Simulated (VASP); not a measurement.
# Sn5GeO6 (P4mm) in VASP: single point with PBE

Aim: the single point of Sn5GeO6 with PBE.

All numbers are computed with VASP 6.6.1; they aren't measurements. Logs are shortened: lines on timing, memory, paths and dates and some standing lists are left out, and cuts for length are marked.

### Step 1. The cell of the first run

It takes space group P4mm (No. 99, tetragonal). The conventional cell has a = 3.830 Å, b = 3.830 Å, c = 14.973 Å, α = 90.00°, β = 90.00°, γ = 90.00°. Within 3.0 Å of Sn (site symmetry 4mm) lie 4 O at 2.25 Å. Sn (site symmetry 4mm) has 4 O at 2.25 Å within 3.0 Å. Within 3.0 Å of Sn (site symmetry 4mm) lie 4 O at 2.25 Å. Sn (site symmetry 4mm) has 4 O at 2.24 Å within 3.0 Å. Within 3.0 Å of Sn (site symmetry 4mm) lie 4 O at 2.24 Å. Ge (site symmetry 4mm) has 4 O at 2.14 Å within 2.8 Å. O (site symmetry 2mm) has 2 Ge at 2.14 Å and 2 Sn at 2.25 Å and 4 O at 2.71 Å within 2.8 Å. O (site symmetry 2mm) has 4 Sn at 2.24 to 2.25 Å and 4 O at 2.71 Å within 3.0 Å.

### Step 2. Single point, PBE

Contents of INCAR:

```
SYSTEM = Sn5GeO6
PREC = Accurate
ENCUT = 520
EDIFF = 1E-6
ISMEAR = 0
SIGMA = 0.02
LREAL = .False.
LASPH = .True.
NELM = 80
ALGO = Normal
ISIF = 2
LWAVE = .False.
LCHARG = .False.
GGA = PE
NBANDS = 72
```

Contents of KPOINTS:

```
regular mesh
0
Gamma
  8 8 2
  0 0 0
```

Contents of POSCAR:

```
Sn5GeO6
1.0
    3.8300161087      0.0000000000      0.0000000000
    0.0000000000      3.8300161087      0.0000000000
    0.0000000000      0.0000000000     14.9734698646
Sn Ge O
5 1 6
Direct
    0.5000000000      0.5000000000      0.0707665444
    0.5000000000      0.5000000000      0.4097330198
    0.5000000000      0.5000000000      0.7512179895
    0.0000000000      0.0000000000      0.2531638487
    0.0000000000      0.0000000000      0.5943593594
    0.0000000000      0.0000000000      0.9280215992
    0.0000000000      0.5000000000      0.9924968065
    0.0000000000      0.5000000000      0.3313596328
    0.0000000000      0.5000000000      0.6725123804
    0.5000000000      0.0000000000      0.9924968065
    0.5000000000      0.0000000000      0.3313596328
    0.5000000000      0.0000000000      0.6725123804
```

Potentials or basis: VASP PAW PBE potentials, release 64 (Sn_d, Ge_d, O).

Command:

```console
$ cat potpaw_PBE.64/Sn_d/POTCAR potpaw_PBE.64/Ge_d/POTCAR potpaw_PBE.64/O/POTCAR > POTCAR
$ mpirun -np 1 vasp_std > vasp.out
```

OUTCAR:

```text
SYSTEM = Sn5GeO6
   PREC = Accurate
   ENCUT = 520
   EDIFF = 1E-6
   ISMEAR = 0
   LREAL = .False.
   LASPH = .True.
   NELM = 80
   ISIF = 2
   GGA = PE

 ion  position               nearest neighbor table
   1  0.500  0.500  0.071-   7 2.25  10 2.25  10 2.25   7 2.25
   2  0.500  0.500  0.410-   8 2.25  11 2.25  11 2.25   8 2.25   4 3.58   4 3.58   4 3.58   4 3.58

   3  0.500  0.500  0.751-   9 2.25  12 2.25  12 2.25   9 2.25   5 3.58   5 3.58   5 3.58   5 3.58

   4  0.000  0.000  0.253-   8 2.24  11 2.24   8 2.24  11 2.24   2 3.58   2 3.58   2 3.58   2 3.58

   5  0.000  0.000  0.594-   9 2.24  12 2.24   9 2.24  12 2.24   3 3.58   3 3.58   3 3.58   3 3.58

   6  0.000  0.000  0.928-   7 2.14  10 2.14   7 2.14  10 2.14
   7  0.000  0.500  0.992-   6 2.14   6 2.14   1 2.25   1 2.25
   8  0.000  0.500  0.331-   4 2.24   4 2.24   2 2.25   2 2.25
   9  0.000  0.500  0.673-   5 2.24   5 2.24   3 2.25   3 2.25
  10  0.500  0.000  0.992-   6 2.14   6 2.14   1 2.25   1 2.25
  11  0.500  0.000  0.331-   4 2.24   4 2.24   2 2.25   2 2.25
  12  0.500  0.000  0.673-   5 2.24   5 2.24   3 2.25   3 2.25

  LATTYP: Found a simple tetragonal cell.
 ALAT       =     3.8300161087
 C/A-ratio  =     3.9095057148

  Lattice vectors:

 A1 = (   3.8300161087,   0.0000000000,   0.0000000000)
 A2 = (   0.0000000000,   3.8300161087,   0.0000000000)
 A3 = (   0.0000000000,   0.0000000000,  14.9734698646)

Analysis of symmetry for initial positions (statically):
=====================================================================
 Subroutine PRICEL returns:
 Original cell was already a primitive cell.

 Routine SETGRP: Setting up the symmetry group for a
 simple tetragonal supercell.

 Subroutine GETGRP returns: Found  8 space group operations
 (whereof  8 operations were pure point group operations)
 out of a pool of 16 trial point group operations.

The static configuration has the point symmetry C_4v.

Analysis of symmetry for dynamics (positions and initial velocities):
=====================================================================
 Subroutine PRICEL returns:
 Original cell was already a primitive cell.

 Routine SETGRP: Setting up the symmetry group for a
 simple tetragonal supercell.

 Subroutine GETGRP returns: Found  8 space group operations
 (whereof  8 operations were pure point group operations)
 out of a pool of 16 trial point group operations.

The dynamic configuration has the point symmetry C_4v.

 Subroutine INISYM returns: Found  8 space group operations
 (whereof  8 operations are pure point group operations),
 and found     1 'primitive' translations

----------------------------------------------------------------------------------------

                                     Primitive cell

  volume of cell :     219.6462

  direct lattice vectors                    reciprocal lattice vectors
     3.830016109  0.000000000  0.000000000     0.261095508  0.000000000  0.000000000
     0.000000000  3.830016109  0.000000000     0.000000000  0.261095508  0.000000000
     0.000000000  0.000000000 14.973469865     0.000000000  0.000000000  0.066784787

  length of vectors
     3.830016109  3.830016109 14.973469865     0.261095508  0.261095508  0.066784787

  position of ions in fractional coordinates (direct lattice)
     0.500000000  0.500000000  0.070766544
     0.500000000  0.500000000  0.409733020
     0.500000000  0.500000000  0.751217989
     0.000000000  0.000000000  0.253163849
     0.000000000  0.000000000  0.594359359
     0.000000000  0.000000000  0.928021599
     0.000000000  0.500000000  0.992496807
     0.000000000  0.500000000  0.331359633
     0.000000000  0.500000000  0.672512380
     0.500000000  0.000000000  0.992496807
     0.500000000  0.000000000  0.331359633
     0.500000000  0.000000000  0.672512380

  ion indices of the primitive-cell ions
   primitive index   ion index
                 1           1
                 2           2
                 3           3
                 4           4
                 5           5
                 6           6
                 7           7
                 8           8
                 9           9
                10          10
                11          11
                12          12

----------------------------------------------------------------------------------------

 KPOINTS: regular mesh

Automatic generation of k-mesh.
 Grid dimensions read from file:
 generate k-points for:    8    8    2

 Generating k-lattice:

  Cartesian coordinates                     Fractional coordinates (reciprocal lattice)
     0.032636938  0.000000000  0.000000000     0.125000000  0.000000000  0.000000000
     0.000000000  0.032636938  0.000000000     0.000000000  0.125000000  0.000000000
     0.000000000  0.000000000  0.033392394     0.000000000  0.000000000  0.500000000

  Length of vectors
     0.032636938  0.032636938  0.033392394

  Shift w.r.t. Gamma in fractional coordinates (k-lattice)
     0.000000000  0.000000000  0.000000000

 Subroutine IBZKPT returns following result:
 ===========================================

 Found     30 irreducible k-points:

 Following reciprocal coordinates:
            Coordinates               Weight
  0.000000  0.000000  0.000000      1.000000
  0.125000  0.000000  0.000000      4.000000
  0.250000  0.000000  0.000000      4.000000
  0.375000  0.000000  0.000000      4.000000
  0.500000  0.000000  0.000000      2.000000
  0.125000  0.125000  0.000000      4.000000
[... 16 lines left out ...]
  0.375000  0.125000  0.500000      8.000000
  0.500000  0.125000  0.500000      4.000000
 [... further k-points ...]
   k-points           NKPTS =     30   k-points in BZ     NKDIM =     30   number of bands    NBANDS=     72
   number of dos      NEDOS =    301   number of ions     NIONS =     12
   total plane-waves  NPLWV =  87808
   dimension x,y,z NGX =    28 NGY =   28 NGZ =  112
   dimension x,y,z NGXF=    56 NGYF=   56 NGZF=  224
   ions per type =               5   1   6
   NGX,Y,Z   is equivalent  to a cutoff of  12.15, 12.15, 12.44 a.u.
   NGXF,Y,Z  is equivalent  to a cutoff of  24.31, 24.31, 24.87 a.u.
 SYSTEM =  Sn5GeO6
   PREC   = accura    normal or accurate (medium, high low for compatibility)
   ISTART =      0    job   : 0-new  1-cont  2-samecut
   ICHARG =      2    charge: 1-file 2-atom 10-const
   ISPIN  =      1    spin polarized calculation?
   LNONCOLLINEAR =      F non collinear calculations
   LSORBIT =      F    spin-orbit coupling
   LASPH  =      T    aspherical Exc in radial PAW
   ENCUT  =  520.0 eV  38.22 Ry    6.18 a.u.   7.12  7.12 27.84*2*pi/ulx,y,z
   NELM   =     80;   NELMIN=  2; NELMDL= -5     # of ELM steps
   EDIFF  = 0.1E-05   stopping-criterion for ELM
   LREAL  =      F    real-space projection
   EDIFFG = 0.1E-04   stopping-criterion for IOM
   NSW    =      0    number of steps for IOM
   IBRION =     -1    ionic relax: 0-MD 1-quasi-New 2-CG
   NFREE  =      0    steps in history (QN), initial steepest desc. (CG)
   ISIF   =      2    stress and relaxation
   ISYM   =      2    0-nonsym 1-usesym 2-fastsym
   POTIM  = 0.5000    time-step for ionic-motion
   TEBEG  =    0.0;   TEEND  =   0.0 temperature during run
   PSTRESS=    0.0 pullay stress
   NELECT =     120.0000    total number of electrons
   NUPDOWN=      -1.0000    fix difference up-down
   EMIN   =  10.00;   EMAX   =-10.00  energy-range for DOS
   EFERMI =   0.00;   METHOD = LEGACY
   ISMEAR =     0;   SIGMA  =   0.02  broadening in eV -4-tet -1-fermi 0-gaus
   EFERMI_NEDOS =   21; number of points for ismear=-14 and -15
   IALGO  =     38    algorithm
   IMIX   =      4    mixing-type and parameters
     AMIX     =   0.40;   BMIX     =  1.00
     AMIX_MAG =   1.60;   BMIX_MAG =  1.00
  volume/ion in A,a.u.               =      18.30       123.52
  Fermi-wavevector in a.u.,A,eV,Ry     =   1.338322  2.529062 24.369482  1.791106
  Thomas-Fermi vector in A             =   2.466802
   LORBIT       =      0    0 simple, 1 ext, 2 COOP (PROOUT), +10 PAW based schemes
   GGA     = PE    functional components
   LHFCALC =     F    Hartree Fock is set to
   AEXX    =    0.0000 exact exchange contribution
   IVDW    =     0    specifies the selected vdW correction
   LEPSILON=     F    determine dielectric tensor
   LRPA    =     F    only Hartree local field effects (RPA)
 non-spin polarized calculation
 Gauss-broadening in eV      SIGMA  =   0.02
  energy-cutoff  :      520.00
  volume of cell :      219.65
 maximum number of plane-waves:      5946
   NGX = 15   NGY = 15   NGZ = 55

 number of electron     119.9999948 magnetization

 Free energy of the ion-electron system (eV)
  ---------------------------------------------------
  ext. energy  EPLUGINS =         0.00000000
  ---------------------------------------------------
  free energy    TOTEN  =       -68.32204238 eV

  energy without entropy =      -68.32204238  energy(sigma->0) =      -68.32204238

 E-fermi :   5.8993     XC(G=0):  -9.8932

 val. band max:        5.7941961872   @ k =   0.1250   0.1250   0.0000
 cond. band min:       6.4960792210   @ k =   0.5000   0.5000   0.0000
 fundamental gap:      0.7018830338
 Fermi energy:         5.8993029070

 k-point     1 :       0.0000    0.0000    0.0000
  band No.  band energies     occupation
      1     -18.9594      2.00000
      2     -18.9010      2.00000
      3     -18.8924      2.00000
      4     -18.8924      2.00000
      5     -18.8809      2.00000
      6     -15.8098      2.00000
[... 64 lines left out ...]
     71      10.9570      0.00000
     72      10.9570      0.00000
[... 1723 lines left out ...]
     71      11.2168      0.00000
     72      11.2520      0.00000

 [... further k-points ...]

------------------------ aborting loop because EDIFF is reached ----------------------------------------

  FORCE on cell =-STRESS in cart. coord.  units (eV):
  Direction    XX          YY          ZZ          XY          YZ          ZX
  --------------------------------------------------------------------------------------
  -------------------------------------------------------------------------------------
  Total        0.2573369      0.2573369      0.2791577      0.0000000      0.0000000      0.0000000
  in kB        1.8771066      1.8771066      2.0362757      0.0000000      0.0000000      0.0000000
  external PRESSURE =       1.9301629 kB  Pullay stress =       0.0000000 kB

 VOLUME and BASIS-vectors are now :
 -----------------------------------------------------------------------------
  energy-cutoff  :      520.00
  volume of cell :      219.65
      direct lattice vectors                 reciprocal lattice vectors
     3.830016109  0.000000000  0.000000000     0.261095508  0.000000000  0.000000000
     0.000000000  3.830016109  0.000000000     0.000000000  0.261095508  0.000000000
     0.000000000  0.000000000 14.973469865     0.000000000  0.000000000  0.066784787

 POSITION                                       TOTAL-FORCE (eV/Angst)
 -----------------------------------------------------------------------------------
      1.91501      1.91501      1.05962         0.000000     -0.000000      0.074506
      1.91501      1.91501      6.13513         0.000000     -0.000000      0.077479
      1.91501      1.91501     11.24834         0.000000      0.000000      0.081665
      0.00000      0.00000      3.79074        -0.000000      0.000000     -0.080666
      0.00000      0.00000      8.89962         0.000000      0.000000     -0.080629
      0.00000      0.00000     13.89570        -0.000000      0.000000     -0.057963
      0.00000      1.91501     14.86112         0.000000      0.000000     -0.007465
      0.00000      1.91501      4.96160         0.000000      0.000000      0.001540
      0.00000      1.91501     10.06984         0.000000      0.000000     -0.001270
      1.91501      0.00000     14.86112         0.000000      0.000000     -0.007465
      1.91501      0.00000      4.96160         0.000000      0.000000      0.001540
      1.91501      0.00000     10.06984        -0.000000      0.000000     -0.001270
 -----------------------------------------------------------------------------------
    total drift:                                0.000000      0.000000     -0.000626

  FREE ENERGIE OF THE ION-ELECTRON SYSTEM (eV)
  ---------------------------------------------------
  free  energy   TOTEN  =       -68.3220423789 eV

  energy  without entropy=      -68.3220423789  energy(sigma->0) =      -68.32204238
```

Wall time 19 min (1 thread of Intel Xeon 8259CL, shared host); peak memory 0.48 GiB.

Results:

* Free energy: -68.3220 eV
* Pressure: 0.2 GPa
* Largest force: 0.082 eV/Å
* Band gap on the k mesh: 0.70 eV (least direct gap 1.39 eV)

Forces on the atoms (eV/Å):
```
Sn   0.000  0.000  0.075
Sn   0.000  0.000  0.077
Sn   0.000  0.000  0.082
Sn   0.000  0.000 -0.081
Sn   0.000  0.000 -0.081
Ge   0.000  0.000 -0.058
O    0.000  0.000 -0.007
O    0.000  0.000  0.002
O    0.000  0.000 -0.001
O    0.000  0.000 -0.007
O    0.000  0.000  0.002
O    0.000  0.000 -0.001
```

Levels at points of the mesh, in eV from the valence-band top:
```tsv
k point	band 58	band 59	band 60	band 61	band 62	band 63
(0.00, 0.00, 0.00)	-1.30	-0.85	-0.06	1.38	2.01	2.23
(0.50, 0.00, 0.00)	-1.59	-1.56	-1.48	2.53	2.75	2.78
(0.50, 0.50, 0.00)	-2.02	-1.67	-1.52	0.70	0.70	1.89
(0.00, 0.00, 0.50)	-1.75	-0.58	-0.01	1.38	2.05	2.12
(0.50, 0.00, 0.50)	-1.90	-1.40	-1.33	2.51	2.73	2.81
(0.50, 0.50, 0.50)	-1.77	-1.76	-1.65	0.98	0.98	1.15
```

Caveat: spin-orbit coupling is left out, which moves the levels of the heavy elements.
